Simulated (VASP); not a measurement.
Write the native input for VASP 6.6.1 that does the following.

| Quantity | Value |
| --- | --- |
| Task | single point |
| Functional | r2SCAN |
| Potentials or basis | VASP PAW PBE potentials, release 64 (Ba_sv, Ti_sv, O) |
| Cutoff | 520 eV |
| k mesh | 6 × 6 × 4 |
| Occupations | fermi-dirac, width 0.1 eV |
| Spin | no spin polarisation |
| Hubbard terms | Ti d U = 2.48 eV, J = 0.88 eV |
| Dipole correction | no |
| LDAUTYPE | 1 |
| Hund's J | 0.88 |
| Further INCAR settings | ALGO = Normal; EDIFF = 1e-06; NBANDS = 51 |

Crystal: BaTiO3.

```xyz
10
Lattice="-3.9568 0.0000 0.0000 0.0000 -2.8098 2.8128 0.0000 5.6198 5.6258" Properties=species:S:1:pos:R:3 pbc="T T T"
Ba    0.0000    0.0001    0.0191
Ba    0.0000    2.8100    2.8320
Ti   -1.9784    0.0003    2.8807
Ti   -1.9784    2.8102    5.6936
O     0.0000    0.0001    2.7857
O     0.0000    2.8100    5.5986
O    -1.9784   -1.3904    4.1806
O    -1.9784    1.4195    6.9935
O    -1.9784    1.3903    4.1807
O    -1.9784    4.2002    6.9936
```

One way to write it, as run:

POSCAR

```
BaTiO3
1.0
   -3.9568294186      0.0000000000      0.0000000000
    0.0000000000     -2.8097527742      2.8127830887
    0.0000000000      5.6197744029      5.6258342524
Ba Ti O
2 2 6
Direct
    0.0000000000      0.0033869682      0.0017057190
    0.0000000000      0.0033869682      0.5017057190
    0.5000000000      0.5120182923      0.2560452057
    0.5000000000      0.5120182923      0.7560452057
    0.0000000000      0.4951721283      0.2475883931
    0.0000000000      0.4951721283      0.7475883931
    0.5000000000      0.9905588171      0.2478435794
    0.5000000000      0.9905588171      0.7478435794
    0.5000000000      0.4957437941      0.4952571028
    0.5000000000      0.4957437941      0.9952571028
```

INCAR.step1

```
SYSTEM = BaTiO3
PREC     = Accurate       ! precision mode
ENCUT    = 520            ! plane-wave cutoff, eV
ISMEAR   = -1             ! smearing method
SIGMA    = 0.1            ! smearing width, eV
LREAL    = .False.        ! projectors in reciprocal space
LASPH    = .True.         ! aspherical terms in the spheres
NELM     = 150            ! most SCF steps
LMAXMIX  = 4              ! l up to which the mixer works
LDAU     = .True.         ! DFT+U
LDAUTYPE = 1            
LDAUL    = -1 2 -1        ! shell
LDAUU    = 0 2.48 0       ! U, eV
LDAUJ    = 0 0.88 0     
NBANDS   = 51             ! bands
GGA      = PE             ! functional
ALGO     = Normal         ! electronic algorithm
EDIFF    = 1E-4           ! SCF threshold, eV
LWAVE    = .True.         ! write WAVECAR
LCHARG   = .False.        ! write CHGCAR
KPAR     = 4
```

INCAR.step2

```
SYSTEM = BaTiO3
PREC     = Accurate       ! precision mode
ENCUT    = 520            ! plane-wave cutoff, eV
EDIFF    = 1E-6           ! SCF threshold, eV
ISMEAR   = -1             ! smearing method
SIGMA    = 0.1            ! smearing width, eV
LREAL    = .False.        ! projectors in reciprocal space
LASPH    = .True.         ! aspherical terms in the spheres
NELM     = 150            ! most SCF steps
ALGO     = Normal         ! electronic algorithm
ISIF     = 2              ! what is computed and relaxed
LWAVE    = .False.        ! write WAVECAR
LCHARG   = .True.         ! write CHGCAR
LMAXMIX  = 4              ! l up to which the mixer works
LDAU     = .True.         ! DFT+U
LDAUTYPE = 1            
LDAUL    = -1 2 -1        ! shell
LDAUU    = 0 2.48 0       ! U, eV
LDAUJ    = 0 0.88 0     
LDAUPRINT= 1            
METAGGA  = R2SCAN         ! meta-GGA
LMIXTAU  = .True.       
LVHAR    = .True.       
NBANDS   = 51             ! bands
ISTART   = 1            
KPAR     = 4
```

KPOINTS

```
Automatic mesh
0
Gamma
  6 6 4
  0 0 0
```

Potentials or basis: VASP PAW PBE potentials, release 64 (Ba_sv, Ti_sv, O).

Launch:

```sh
$ cat potpaw_PBE.64/Ba_sv/POTCAR potpaw_PBE.64/Ti_sv/POTCAR potpaw_PBE.64/O/POTCAR > POTCAR
$ cp INCAR.step1 INCAR
$ mpirun -np 4 vasp_std > vasp.out
$ cp INCAR.step2 INCAR
$ mpirun -np 4 vasp_std > vasp.out
```

Results of the run:

```
Pressure               : 8.1 GPa
Largest force          : 0.256 eV/Å
Band gap on the k mesh : 2.55 eV
```

Caveat: the cell stands under pressure; the PAW data sets were made with another functional, which shifts forces and pressure a little; spin-orbit coupling is left out, which moves the levels of the heavy elements.

Wall time 9.6 min on 4 MPI ranks on Intel(R) Xeon(R) 6975P-C (Granite Rapids) (shared host), peak memory 0.44 GiB a rank.
